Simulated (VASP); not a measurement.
# ZnCd2SeS2 (P-6m2) in VASP: single point with PBE

Aim: the single point of ZnCd2SeS2 with PBE.

Everything below comes from runs of VASP 6.6.1. Logs are shortened: lines on timing, memory, paths and dates and some standing lists are left out, and cuts for length are marked.

### Step 1. The cell of the first run

It takes space group P-6m2 (No. 187, hexagonal). Conventional cell: a = 4.042 Å, b = 4.042 Å, c = 10.655 Å, α = 90.00°, β = 90.00°, γ = 120.00°. Zn (site symmetry -6m2) has 6 Cd at 2.73 Å within 3.6 Å. Cd (site symmetry 3m) has 1 S at 2.47 Å and 3 Zn at 2.73 Å and 1 Cd at 2.82 Å within 3.3 Å. Se (site symmetry -6m2) has 6 S at 2.75 Å within 3.6 Å. Within 3.3 Å of S (site symmetry 3m) lie 1 Cd at 2.47 Å and 3 Se at 2.75 Å and 1 S at 2.90 Å.

The cell was generated, and may not be a known phase.

### Step 2. Single point, PBE

INCAR reads:

```
PREC = Accurate
ENCUT = 500
EDIFF = 1E-6
ISMEAR = 0
SIGMA = 0.15
LREAL = False
LASPH = True
NELM = 120
ALGO = Normal
ISIF = 2
LWAVE = False
LCHARG = False
GGA = PE
NBANDS = 36
GGA_COMPAT = False
```

KPOINTS reads:

```
regular mesh
0
Gamma
  3 3 2
```

POSCAR reads:

```
ZnCd2SeS2
1.0
    4.0419531365     -0.0000000025      0.0000000000
   -2.0209765661      3.5004340984      0.0000000000
    0.0000000000      0.0000000000     10.6548007639
Zn Cd Se S
1 2 1 2
Direct
    0.0000000000      0.0000000000      0.5000000000
    0.3333333333      0.6666666667      0.3677127675
    0.3333333333      0.6666666667      0.6322872325
    0.0000000000      0.0000000000      0.0000000000
    0.3333333333      0.6666666667      0.8637543023
    0.3333333333      0.6666666667      0.1362456977
```

Potentials or basis: VASP PAW PBE potentials, release 64 (Zn, Cd, Se, S).

Command:

```bash
> cat potpaw_PBE.64/Zn/POTCAR potpaw_PBE.64/Cd/POTCAR potpaw_PBE.64/Se/POTCAR potpaw_PBE.64/S/POTCAR > POTCAR
> mpirun -np 1 vasp_std > vasp.out
```

OUTCAR:

```text
PREC = Accurate
   ENCUT = 500
   EDIFF = 1E-6
   ISMEAR = 0
   LREAL = False
   LASPH = True
   NELM = 120
   ISIF = 2
   GGA = PE

 ion  position               nearest neighbor table
   1  0.000  0.000  0.500-   2 2.73   3 2.73   2 2.73   3 2.73   2 2.73   3 2.73
   2  0.333  0.667  0.368-   6 2.47   1 2.73   1 2.73   1 2.73   3 2.82
   3  0.333  0.667  0.632-   5 2.47   1 2.73   1 2.73   1 2.73   2 2.82
   4  0.000  0.000  0.000-   5 2.75   6 2.75   5 2.75   6 2.75   5 2.75   6 2.75
   5  0.333  0.667  0.864-   3 2.47   4 2.75   4 2.75   4 2.75
   6  0.333  0.667  0.136-   2 2.47   4 2.75   4 2.75   4 2.75

  LATTYP: Found a hexagonal cell.
 ALAT       =     4.0419531365
 C/A-ratio  =     2.6360525231

  Lattice vectors:

 A1 = (   4.0419531365,  -0.0000000025,   0.0000000000)
 A2 = (  -2.0209765661,   3.5004340984,   0.0000000000)
 A3 = (   0.0000000000,   0.0000000000,  10.6548007639)

Analysis of symmetry for initial positions (statically):
=====================================================================
 Subroutine PRICEL returns:
 Original cell was already a primitive cell.

 Routine SETGRP: Setting up the symmetry group for a
 hexagonal supercell.

 Subroutine GETGRP returns: Found 12 space group operations
 (whereof 12 operations were pure point group operations)
 out of a pool of 24 trial point group operations.

The static configuration has the point symmetry D_3h.

Analysis of symmetry for dynamics (positions and initial velocities):
=====================================================================
 Subroutine PRICEL returns:
 Original cell was already a primitive cell.

 Routine SETGRP: Setting up the symmetry group for a
 hexagonal supercell.

 Subroutine GETGRP returns: Found 12 space group operations
 (whereof 12 operations were pure point group operations)
 out of a pool of 24 trial point group operations.

The dynamic configuration has the point symmetry D_3h.

 Subroutine INISYM returns: Found 12 space group operations
 (whereof 12 operations are pure point group operations),
 and found     1 'primitive' translations

----------------------------------------------------------------------------------------

                                     Primitive cell

  volume of cell :     150.7504

  direct lattice vectors                    reciprocal lattice vectors
     4.041953137 -0.000000003  0.000000000     0.247405145  0.142839427  0.000000000
    -2.020976566  3.500434098  0.000000000     0.000000000  0.285678854  0.000000000
     0.000000000  0.000000000 10.654800764     0.000000000  0.000000000  0.093854406

  length of vectors
     4.041953137  4.041953137 10.654800764     0.285678854  0.285678854  0.093854406

  position of ions in fractional coordinates (direct lattice)
     0.000000000  0.000000000  0.500000000
     0.333333333  0.666666667  0.367712768
     0.333333333  0.666666667  0.632287232
     0.000000000  0.000000000  0.000000000
     0.333333333  0.666666667  0.863754302
     0.333333333  0.666666667  0.136245698

  ion indices of the primitive-cell ions
   primitive index   ion index
                 1           1
                 2           2
                 3           3
                 4           4
                 5           5
                 6           6

----------------------------------------------------------------------------------------

 KPOINTS: regular mesh

Automatic generation of k-mesh.
 Grid dimensions read from file:
 generate k-points for:    3    3    2

 Generating k-lattice:

  Cartesian coordinates                     Fractional coordinates (reciprocal lattice)
     0.082468382  0.047613142  0.000000000     0.333333333  0.000000000  0.000000000
     0.000000000  0.095226285  0.000000000    -0.000000000  0.333333333  0.000000000
     0.000000000  0.000000000  0.046927203     0.000000000  0.000000000  0.500000000

  Length of vectors
     0.095226285  0.095226285  0.046927203

  Shift w.r.t. Gamma in fractional coordinates (k-lattice)
     0.000000000  0.000000000  0.000000000

 Subroutine IBZKPT returns following result:
 ===========================================

 Found      6 irreducible k-points:

 Following reciprocal coordinates:
            Coordinates               Weight
  0.000000  0.000000  0.000000      1.000000
  0.333333  0.000000  0.000000      6.000000
  0.333333  0.333333  0.000000      2.000000
  0.000000  0.000000  0.500000      1.000000
  0.333333  0.000000  0.500000      6.000000
  0.333333  0.333333  0.500000      2.000000
   k-points           NKPTS =      6   k-points in BZ     NKDIM =      6   number of bands    NBANDS=     36
   number of dos      NEDOS =    301   number of ions     NIONS =      6
   total plane-waves  NPLWV =  72000
   dimension x,y,z NGX =    30 NGY =   30 NGZ =   80
   dimension x,y,z NGXF=    60 NGYF=   60 NGZF=  160
   ions per type =               1   2   1   2
   NGX,Y,Z   is equivalent  to a cutoff of  12.34, 12.34, 12.48 a.u.
   NGXF,Y,Z  is equivalent  to a cutoff of  24.68, 24.68, 24.96 a.u.
 SYSTEM =  unknown system
   PREC   = accura    normal or accurate (medium, high low for compatibility)
   ISTART =      0    job   : 0-new  1-cont  2-samecut
   ICHARG =      2    charge: 1-file 2-atom 10-const
   ISPIN  =      1    spin polarized calculation?
   LNONCOLLINEAR =      F non collinear calculations
   LSORBIT =      F    spin-orbit coupling
   LASPH  =      T    aspherical Exc in radial PAW
   ENCUT  =  500.0 eV  36.75 Ry    6.06 a.u.   7.37  7.37 19.43*2*pi/ulx,y,z
   NELM   =    120;   NELMIN=  2; NELMDL= -5     # of ELM steps
   EDIFF  = 0.1E-05   stopping-criterion for ELM
   LREAL  =      F    real-space projection
   EDIFFG = 0.1E-04   stopping-criterion for IOM
   NSW    =      0    number of steps for IOM
   IBRION =     -1    ionic relax: 0-MD 1-quasi-New 2-CG
   NFREE  =      0    steps in history (QN), initial steepest desc. (CG)
   ISIF   =      2    stress and relaxation
   ISYM   =      2    0-nonsym 1-usesym 2-fastsym
   POTIM  = 0.5000    time-step for ionic-motion
   TEBEG  =    0.0;   TEEND  =   0.0 temperature during run
   PSTRESS=    0.0 pullay stress
   NELECT =      54.0000    total number of electrons
   NUPDOWN=      -1.0000    fix difference up-down
   EMIN   =  10.00;   EMAX   =-10.00  energy-range for DOS
   EFERMI =   0.00;   METHOD = LEGACY
   ISMEAR =     0;   SIGMA  =   0.15  broadening in eV -4-tet -1-fermi 0-gaus
   EFERMI_NEDOS =   21; number of points for ismear=-14 and -15
   IALGO  =     38    algorithm
   IMIX   =      4    mixing-type and parameters
     AMIX     =   0.40;   BMIX     =  1.00
     AMIX_MAG =   1.60;   BMIX_MAG =  1.00
  volume/ion in A,a.u.               =      25.13       169.55
  Fermi-wavevector in a.u.,A,eV,Ry     =   1.162661  2.197111 18.392104  1.351781
  Thomas-Fermi vector in A             =   2.299220
   LORBIT       =      0    0 simple, 1 ext, 2 COOP (PROOUT), +10 PAW based schemes
   GGA     = PE    functional components
   LHFCALC =     F    Hartree Fock is set to
   AEXX    =    0.0000 exact exchange contribution
   IVDW    =     0    specifies the selected vdW correction
   LEPSILON=     F    determine dielectric tensor
   LRPA    =     F    only Hartree local field effects (RPA)
 non-spin polarized calculation
 Gauss-broadening in eV      SIGMA  =   0.15
  energy-cutoff  :      500.00
  volume of cell :      150.75
 maximum number of plane-waves:      3885
 NGX is ok and might be reduce to    30

 number of electron      54.0000033 magnetization

 Free energy of the ion-electron system (eV)
  ---------------------------------------------------
  ext. energy  EPLUGINS =         0.00000000
  ---------------------------------------------------
  free energy    TOTEN  =       -12.16627962 eV

  energy without entropy =      -12.13321138  energy(sigma->0) =      -12.14974550

 E-fermi :   2.2288     XC(G=0):  -9.2152

 val. band max:        2.1864131035   @ k =   0.3333   0.3333   0.5000
 cond. band min:       2.2909575539   @ k =   0.3333   0.0000   0.0000
 fundamental gap:      0.1045444504
 Fermi energy:         2.2288298886

 k-point     1 :       0.0000    0.0000    0.0000
  band No.  band energies     occupation
      1     -13.3005      2.00000
      2     -10.6695      2.00000
      3      -9.0549      2.00000
      4      -6.7632      2.00000
      5      -6.6885      2.00000
      6      -6.6885      2.00000
[... 28 lines left out ...]
     35       9.2481      0.00000
     36       9.4410      0.00000

 k-point     2 :       0.3333    0.0000    0.0000
  band No.  band energies     occupation
      1     -12.5105      2.00000
      2     -10.3764      2.00000
      3     -10.0321      2.00000
      4      -6.9292      2.00000
      5      -6.7984      2.00000
      6      -6.6672      2.00000
[... 28 lines left out ...]
     35       8.0591      0.00000
     36       8.7475      0.00000

 k-point     3 :       0.3333    0.3333    0.0000
  band No.  band energies     occupation
      1     -11.4948      2.00000
      2     -11.1511      2.00000
      3     -10.2144      2.00000
      4      -6.9703      2.00000
      5      -6.8040      2.00000
      6      -6.6919      2.00000
[... 28 lines left out ...]
     35       7.8881      0.00000
     36       8.2149      0.00000

 k-point     4 :       0.0000    0.0000    0.5000
  band No.  band energies     occupation
      1     -13.2987      2.00000
      2     -10.6969      2.00000
      3      -8.9824      2.00000
      4      -6.8822      2.00000
      5      -6.6880      2.00000
      6      -6.6880      2.00000
[... 28 lines left out ...]
     35       9.0721      0.00000
     36       9.1509      0.00000

 k-point     5 :       0.3333    0.0000    0.5000
  band No.  band energies     occupation
      1     -12.5080      2.00000
      2     -10.4081      2.00000
      3     -10.0089      2.00000
      4      -6.8075      2.00000
      5      -6.7942      2.00000
      6      -6.6662      2.00000
[... 28 lines left out ...]
     35       8.2340      0.00000
     36       8.6195      0.00000

 k-point     6 :       0.3333    0.3333    0.5000
  band No.  band energies     occupation
      1     -11.4948      2.00000
      2     -11.1365      2.00000
      3     -10.2493      2.00000
      4      -6.8074      2.00000
      5      -6.7365      2.00000
      6      -6.6892      2.00000
[... 28 lines left out ...]
     35       8.4923      0.00000
     36       8.9017      0.00000

------------------------ aborting loop because EDIFF is reached ----------------------------------------

  FORCE on cell =-STRESS in cart. coord.  units (eV):
  Direction    XX          YY          ZZ          XY          YZ          ZX
  --------------------------------------------------------------------------------------
  -------------------------------------------------------------------------------------
  Total       -0.0560201     -0.0560201      0.8623759      0.0000000     -0.0000000      0.0000000
  in kB       -0.5953819     -0.5953819      9.1653419      0.0000000     -0.0000000      0.0000000
  external PRESSURE =       2.6581927 kB  Pullay stress =       0.0000000 kB

 VOLUME and BASIS-vectors are now :
 -----------------------------------------------------------------------------
  energy-cutoff  :      500.00
  volume of cell :      150.75
      direct lattice vectors                 reciprocal lattice vectors
     4.041953137 -0.000000003  0.000000000     0.247405145  0.142839427  0.000000000
    -2.020976566  3.500434098  0.000000000     0.000000000  0.285678854  0.000000000
     0.000000000  0.000000000 10.654800764     0.000000000  0.000000000  0.093854406

 POSITION                                       TOTAL-FORCE (eV/Angst)
 -----------------------------------------------------------------------------------
      0.00000      0.00000      5.32740        -0.000000     -0.000000      0.000000
      0.00000      2.33362      3.91791         0.000000     -0.000000      0.037673
      0.00000      2.33362      6.73689         0.000000     -0.000000     -0.037673
      0.00000      0.00000      0.00000         0.000000     -0.000000      0.000000
      0.00000      2.33362      9.20313        -0.000000      0.000000      0.035816
      0.00000      2.33362      1.45167        -0.000000      0.000000     -0.035816
 -----------------------------------------------------------------------------------
    total drift:                                0.000000     -0.000000     -0.000000

  FREE ENERGIE OF THE ION-ELECTRON SYSTEM (eV)
  ---------------------------------------------------
  free  energy   TOTEN  =       -12.1662796191 eV

  energy  without entropy=      -12.1332113798  energy(sigma->0) =      -12.14974550
```

Wall time 76 s (1 thread of AMD EPYC 7R13, shared host); peak memory 0.26 GiB.

Results:

```
Free energy            : -12.1663 eV
Pressure               : 0.3 GPa
Largest force          : 0.038 eV/Å
Band gap on the k mesh : zero (bands 27 and 28 overlap by 0.44 eV)
```

Forces on the atoms (eV/Å):
```
Zn   0.000  0.000  0.000
Cd   0.000  0.000  0.038
Cd   0.000  0.000 -0.038
Se   0.000  0.000  0.000
S    0.000  0.000  0.036
S    0.000  0.000 -0.036
```

Caveat: the k points lie up to 0.60 Å⁻¹ apart; semilocal functionals underestimate gaps, and a narrow one can read as zero.

The gap in the log of VASP goes by the Fermi energy; the results here count the filled bands.